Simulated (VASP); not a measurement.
# WC (P-6m2) in VASP: further runs, part 2 of 2

VASP 6.6.1. Earlier steps stand in the parts before.

## Step 3: Single point, PBE

File INCAR:

```
PREC = Accurate
ENCUT = 600
EDIFF = 1E-6
ISMEAR = 0
SIGMA = 0.05
LREAL = F
LASPH = T
NELM = 120
ALGO = Normal
ISIF = 2
LWAVE = F
LCHARG = F
GGA = PE
NBANDS = 16
GGA_COMPAT = F
```

File KPOINTS:

```
regular mesh
0
Gamma
  15 15 12
```

File POSCAR:

```
WC
1.0
    2.9009900485      0.0000000000      0.0000000000
   -1.4504950242      2.5123310781      0.0000000000
    0.0000000000      0.0000000000      2.8280461283
W C
1 1
Direct
    0.0000000000      0.0000000000      0.0000000000
    0.6666666667      0.3333333333      0.5000000000
```

Potentials or basis: VASP PAW PBE potentials, release 64 (W_sv, C).

The run is started by

```sh
> cat potpaw_PBE.64/W_sv/POTCAR potpaw_PBE.64/C/POTCAR > POTCAR
> mpirun -np 1 vasp_std > vasp.out
```

OUTCAR:

```text
PREC = Accurate
   ENCUT = 600
   EDIFF = 1E-6
   ISMEAR = 0
   LREAL = F
   LASPH = T
   NELM = 120
   ISIF = 2
   GGA = PE

 ion  position               nearest neighbor table
   1  0.000  0.000  0.000-   2 2.19   2 2.19   2 2.19   2 2.19   2 2.19   2 2.19
   2  0.667  0.333  0.500-   1 2.19   1 2.19   1 2.19   1 2.19   1 2.19   1 2.19

  LATTYP: Found a hexagonal cell.
 ALAT       =     2.9009900485
 C/A-ratio  =     0.9748555083

  Lattice vectors:

 A1 = (   2.9009900485,   0.0000000000,   0.0000000000)
 A2 = (  -1.4504950242,   2.5123310781,   0.0000000000)
 A3 = (   0.0000000000,   0.0000000000,   2.8280461283)

Analysis of symmetry for initial positions (statically):
=====================================================================
 Subroutine PRICEL returns:
 Original cell was already a primitive cell.

 Routine SETGRP: Setting up the symmetry group for a
 hexagonal supercell.

 Subroutine GETGRP returns: Found 12 space group operations
 (whereof 12 operations were pure point group operations)
 out of a pool of 24 trial point group operations.

The static configuration has the point symmetry D_3h.

Analysis of symmetry for dynamics (positions and initial velocities):
=====================================================================
 Subroutine PRICEL returns:
 Original cell was already a primitive cell.

 Routine SETGRP: Setting up the symmetry group for a
 hexagonal supercell.

 Subroutine GETGRP returns: Found 12 space group operations
 (whereof 12 operations were pure point group operations)
 out of a pool of 24 trial point group operations.

The dynamic configuration has the point symmetry D_3h.

 Subroutine INISYM returns: Found 12 space group operations
 (whereof 12 operations are pure point group operations),
 and found     1 'primitive' translations

[... 110 lines left out ...]
   EFERMI_NEDOS =   21; number of points for ismear=-14 and -15
   IALGO  =     38    algorithm
   IMIX   =      4    mixing-type and parameters
     AMIX     =   0.40;   BMIX     =  1.00
     AMIX_MAG =   1.60;   BMIX_MAG =  1.00
  volume/ion in A,a.u.               =      10.31        69.55
  Fermi-wavevector in a.u.,A,eV,Ry     =   1.564813  2.957068 33.315769  2.448640
  Thomas-Fermi vector in A             =   2.667381
   LORBIT       =      0    0 simple, 1 ext, 2 COOP (PROOUT), +10 PAW based schemes
   GGA     = PE    functional components
   LHFCALC =     F    Hartree Fock is set to
   AEXX    =    0.0000 exact exchange contribution
   IVDW    =     0    specifies the selected vdW correction
   LEPSILON=     F    determine dielectric tensor
   LRPA    =     F    only Hartree local field effects (RPA)
 non-spin polarized calculation
 Gauss-broadening in eV      SIGMA  =   0.05
  energy-cutoff  :      600.00
  volume of cell :       20.61
 maximum number of plane-waves:       702
 NGX is ok and might be reduce to    24

 number of electron      18.0000001 magnetization

 Free energy of the ion-electron system (eV)
  ---------------------------------------------------
  ext. energy  EPLUGINS =         0.00000000
  ---------------------------------------------------
  free energy    TOTEN  =       -22.43606366 eV

  energy without entropy =      -22.43565853  energy(sigma->0) =      -22.43586110

 E-fermi :  11.1667     XC(G=0): -13.8371

 val. band max:       11.1147957742   @ k =   0.0667   0.0000   0.3333
 cond. band min:      11.1759340218   @ k =   0.1333   0.0000   0.5000
 fundamental gap:      0.0611382476
 Fermi energy:        11.1666527779

 k-point     1 :       0.0000    0.0000    0.0000
  band No.  band energies     occupation
      1     -62.8079      2.00000
      2     -26.7850      2.00000
      3     -26.6870      2.00000
      4     -26.6870      2.00000
      5      -3.3270      2.00000
      6       6.8284      2.00000
[... 433 lines left out ...]
      3     -27.0657      2.00000
      4     -26.6623      2.00000
      5       0.5078      2.00000
      6       4.3593      2.00000
[... 8 lines left out ...]
     15      25.7156      0.00000
     16      28.5243      0.00000

 [... further k-points ...]

------------------------ aborting loop because EDIFF is reached ----------------------------------------

  FORCE on cell =-STRESS in cart. coord.  units (eV):
  Direction    XX          YY          ZZ          XY          YZ          ZX
  --------------------------------------------------------------------------------------
  -------------------------------------------------------------------------------------
  Total        1.1786130      1.1786130      1.2828506      0.0000000      0.0000000      0.0000000
  in kB       91.6161836     91.6161836     99.7188045      0.0000000      0.0000000      0.0000000
  external PRESSURE =      94.3170573 kB  Pullay stress =       0.0000000 kB

 VOLUME and BASIS-vectors are now :
 -----------------------------------------------------------------------------
  energy-cutoff  :      600.00
  volume of cell :       20.61
      direct lattice vectors                 reciprocal lattice vectors
     2.900990049  0.000000000  0.000000000     0.344709904  0.199018356  0.000000000
    -1.450495024  2.512331078  0.000000000     0.000000000  0.398036711  0.000000000
     0.000000000  0.000000000  2.828046128     0.000000000  0.000000000  0.353601022

 POSITION                                       TOTAL-FORCE (eV/Angst)
 -----------------------------------------------------------------------------------
      0.00000      0.00000      0.00000        -0.000000      0.000000      0.000000
      1.45050      0.83744      1.41402         0.000000     -0.000000      0.000000
 -----------------------------------------------------------------------------------
    total drift:                                0.000000     -0.000000      0.000000

  FREE ENERGIE OF THE ION-ELECTRON SYSTEM (eV)
  ---------------------------------------------------
  free  energy   TOTEN  =       -22.4360636606 eV

  energy  without entropy=      -22.4356585308  energy(sigma->0) =      -22.43586110
```

stdout:

```text
POSCAR found type information on POSCAR W C
 POSCAR found :  2 types and       2 ions
 scaLAPACK will be used
 LDA part: xc-table for (Slater+PW92), standard interpolation
 POSCAR, INCAR and KPOINTS ok, starting setup
 FFT: planning ... GRIDC
 FFT: planning ... GRID_SOFT
 FFT: planning ... GRID
 WAVECAR not read
 entering main loop
```

Wall time 29 s (1 thread of Intel Xeon (Emerald Rapids), shared host); peak memory 0.2 GiB.

Results:

```
Free energy            : -22.4361 eV
Pressure               : 9.4 GPa
Band gap on the k mesh : zero (bands 9 and 10 overlap by 1.23 eV)
```

Stress tensor (GPa, compression positive):
```
9.16 0.00 0.00
0.00 9.16 0.00
0.00 0.00 9.97
```

Levels at points of the mesh, in eV from the Fermi level:
| k point | band 5 | band 6 | band 7 | band 8 | band 9 | band 10 | band 11 | band 12 | band 13 | band 14 |
| --- | --- | --- | --- | --- | --- | --- | --- | --- | --- | --- |
| (0.00, 0.00, 0.00) | -14.49 | -4.34 | -3.36 | -3.36 | 0.11 | 3.28 | 3.28 | 5.68 | 5.68 | 6.43 |
| (0.00, 0.00, 0.50) | -10.42 | -8.69 | -2.03 | -2.03 | -0.58 | -0.58 | 3.73 | 4.55 | 4.55 | 10.03 |

Caveat: the cell stands under pressure; spin-orbit coupling is left out, which moves the levels of the heavy elements.

## Step 4: Single point, PBE, non-collinear spin, zero start, spin-orbit coupling

File INCAR:

```
ALGO = Normal
EDIFF = 1E-6
ENCUT = 600
GGA = PE
GGA_COMPAT = False
ISIF = 2
ISMEAR = 0
LASPH = True
LCHARG = False
LMAXMIX = 4
LORBIT = 11
LORBMOM = True
LREAL = False
LSORBIT = True
LWAVE = False
MAGMOM = 0 0 0 0 0 0
NBANDS = 30
NELM = 200
PREC = Accurate
SIGMA = 0.05
```

File KPOINTS:

```
k-points
0
Gamma
  10 10 8
```

POSCAR is that of step 3.

Potentials or basis: VASP PAW PBE potentials, release 64 (W_sv, C).

The run is started by

```sh
> cat potpaw_PBE.64/W_sv/POTCAR potpaw_PBE.64/C/POTCAR > POTCAR
> mpirun -np 1 vasp_ncl > vasp.out
```

OUTCAR:

```text
EDIFF = 1E-6
   ENCUT = 600
   GGA = PE
   ISIF = 2
   ISMEAR = 0
   LASPH = True
   LORBIT = 11
   LREAL = False
   LSORBIT = True
   NELM = 200
   PREC = Accurate

 ion  position               nearest neighbor table
   1  0.000  0.000  0.000-   2 2.19   2 2.19   2 2.19   2 2.19   2 2.19   2 2.19
   2  0.667  0.333  0.500-   1 2.19   1 2.19   1 2.19   1 2.19   1 2.19   1 2.19

  LATTYP: Found a hexagonal cell.
 ALAT       =     2.9009900485
 C/A-ratio  =     0.9748555083

  Lattice vectors:

 A1 = (   2.9009900485,   0.0000000000,   0.0000000000)
 A2 = (  -1.4504950242,   2.5123310781,   0.0000000000)
 A3 = (   0.0000000000,   0.0000000000,   2.8280461283)

Analysis of symmetry for initial positions (statically):
=====================================================================
 Subroutine PRICEL returns:
 Original cell was already a primitive cell.

 Routine SETGRP: Setting up the symmetry group for a
 hexagonal supercell.

 Subroutine GETGRP returns: Found 12 space group operations
 (whereof 12 operations were pure point group operations)
 out of a pool of 24 trial point group operations.

The static configuration has the point symmetry D_3h.

Analysis of symmetry for dynamics (positions and initial velocities):
=====================================================================
 Subroutine PRICEL returns:
 Original cell was already a primitive cell.

 Routine SETGRP: Setting up the symmetry group for a
 hexagonal supercell.

 Subroutine GETGRP returns: Found 12 space group operations
 (whereof 12 operations were pure point group operations)
 out of a pool of 24 trial point group operations.

The dynamic configuration has the point symmetry D_3h.

Analysis of structural, dynamic, and magnetic symmetry:
=====================================================================
[... 1003 lines left out ...]
            0.000   0.000   0.000

 orbital moment (y)

 # of ion     p       d       tot
 ----------------------------------------
  1         0.000  -0.000  -0.000
  2        -0.000   0.000  -0.000
 ----------------------------------------
            0.000  -0.000  -0.000

 orbital moment (z)

 # of ion     p       d       tot
 ----------------------------------------
  1        -0.000   0.000  -0.000
  2         0.000   0.000   0.000
 ----------------------------------------
           -0.000   0.000  -0.000

 Spin-Orbit-Coupling matrix elements

 Ion:    1  E_soc:     -1.4824583
 l=   1
     0.0000000    -0.2177457    -0.2219078
    -0.2177457     0.0000000    -0.2177457
    -0.2219078    -0.2177457     0.0000000
 l=   2
     0.0000000    -0.0052776     0.0000000    -0.0052776    -0.0261403
    -0.0052776     0.0000000    -0.0159158    -0.0047475    -0.0052776
     0.0000000    -0.0159158     0.0000000    -0.0159158     0.0000000
    -0.0052776    -0.0047475    -0.0159158     0.0000000    -0.0052776
    -0.0261403    -0.0052776     0.0000000    -0.0052776     0.0000000
 l=   3
     0.0000000     0.0000000     0.0000000     0.0000000     0.0000000     0.0000000     0.0000000
     0.0000000     0.0000000     0.0000000     0.0000000     0.0000000     0.0000000     0.0000000
     0.0000000     0.0000000     0.0000000     0.0000000     0.0000000     0.0000000     0.0000000
     0.0000000     0.0000000     0.0000000     0.0000000     0.0000000     0.0000000     0.0000000
     0.0000000     0.0000000     0.0000000     0.0000000     0.0000000     0.0000000     0.0000000
     0.0000000     0.0000000     0.0000000     0.0000000     0.0000000     0.0000000     0.0000000
     0.0000000     0.0000000     0.0000000     0.0000000     0.0000000     0.0000000     0.0000000

 Ion:    2  E_soc:     -0.0002843
 l=   1
     0.0000000    -0.0000488    -0.0000446
    -0.0000488     0.0000000    -0.0000488
    -0.0000446    -0.0000488     0.0000000
 l=   2
     0.0000000     0.0000000     0.0000000     0.0000000     0.0000000
     0.0000000     0.0000000     0.0000000     0.0000000     0.0000000
     0.0000000     0.0000000     0.0000000     0.0000000     0.0000000
     0.0000000     0.0000000     0.0000000     0.0000000     0.0000000
     0.0000000     0.0000000     0.0000000     0.0000000     0.0000000
 l=   3
     0.0000000     0.0000000     0.0000000     0.0000000     0.0000000     0.0000000     0.0000000
     0.0000000     0.0000000     0.0000000     0.0000000     0.0000000     0.0000000     0.0000000
     0.0000000     0.0000000     0.0000000     0.0000000     0.0000000     0.0000000     0.0000000
     0.0000000     0.0000000     0.0000000     0.0000000     0.0000000     0.0000000     0.0000000
     0.0000000     0.0000000     0.0000000     0.0000000     0.0000000     0.0000000     0.0000000
     0.0000000     0.0000000     0.0000000     0.0000000     0.0000000     0.0000000     0.0000000
     0.0000000     0.0000000     0.0000000     0.0000000     0.0000000     0.0000000     0.0000000

 total charge

# of ion       s       p       d       tot
------------------------------------------
    1        2.350   6.435   3.425  12.211
    2        0.855   1.579   0.000   2.434
--------------------------------------------------
tot          3.205   8.014   3.425  14.645

 magnetization (x)

# of ion       s       p       d       tot
------------------------------------------
    1        0.000   0.000   0.000   0.000
    2       -0.000   0.000   0.000   0.000
--------------------------------------------------
tot         -0.000   0.000   0.000   0.000

 magnetization (y)

# of ion       s       p       d       tot
------------------------------------------
    1       -0.000   0.000  -0.000  -0.000
    2        0.000  -0.000   0.000  -0.000
--------------------------------------------------
tot         -0.000  -0.000  -0.000  -0.000

 magnetization (z)

# of ion       s       p       d       tot
------------------------------------------
    1       -0.000  -0.000   0.000   0.000
    2        0.000   0.000   0.000   0.000
--------------------------------------------------
tot          0.000   0.000   0.000   0.000
```

stdout:

```text
POSCAR found type information on POSCAR W C
 POSCAR found :  2 types and       2 ions
 scaLAPACK will be used
 LDA part: xc-table for (Slater+PW92), standard interpolation
 POSCAR, INCAR and KPOINTS ok, starting setup
 FFT: planning ... GRIDC
 FFT: planning ... GRID_SOFT
 FFT: planning ... GRID
 WAVECAR not read
 entering main loop
```

Wall time 88 s (1 thread of Intel Xeon (Emerald Rapids), shared host); peak memory 0.28 GiB.

What came out:

```yaml
Free_energy: -23.1903 eV
Pressure: 10.2 GPa
Net_moment: 0.00 μB per cell
Valence_electrons_inside_the_program's_atomic_spheres: W 12.21; C 2.43
```

Moments on the atoms (μB; x, y, z):
```
W   0.00 0.00 0.00
C   0.00 0.00 0.00
```

Caveat: the cell stands under pressure.

## Step 5: The runs side by side

| spin | cell | k mesh | gap on the mesh (eV) | pressure (GPa) |
| --- | --- | --- | --- | --- |
| off | a = 2.901, b = 2.901, c = 2.829 Å, angles 90.0, 90.0, 120.0°, 2 atoms | 10 × 10 × 8 | none | 9.5 |
| off | a = 2.901, b = 2.901, c = 2.828 Å, angles 90.0, 90.0, 120.0°, 2 atoms | 15 × 15 × 12 | none | 9.4 |
| non-collinear, zero start, SOC | a = 2.901, b = 2.901, c = 2.828 Å, angles 90.0, 90.0, 120.0°, 2 atoms | 10 × 10 × 8 | - | 10.2 |

Alike in all rows: task single point; level PBE; potentials or basis VASP PAW PBE potentials, release 64 (W_sv, C); cutoff (eV) 600; smearing gaussian 0.05 eV.

Caveats: the cell stands under pressure; spin-orbit coupling is left out, which moves the levels of the heavy elements (at least some runs).

Total energies depend on the potentials used, so only differences within one code and one set of settings carry meaning.

The gap in the log of VASP goes by the Fermi energy; the results here count the filled bands.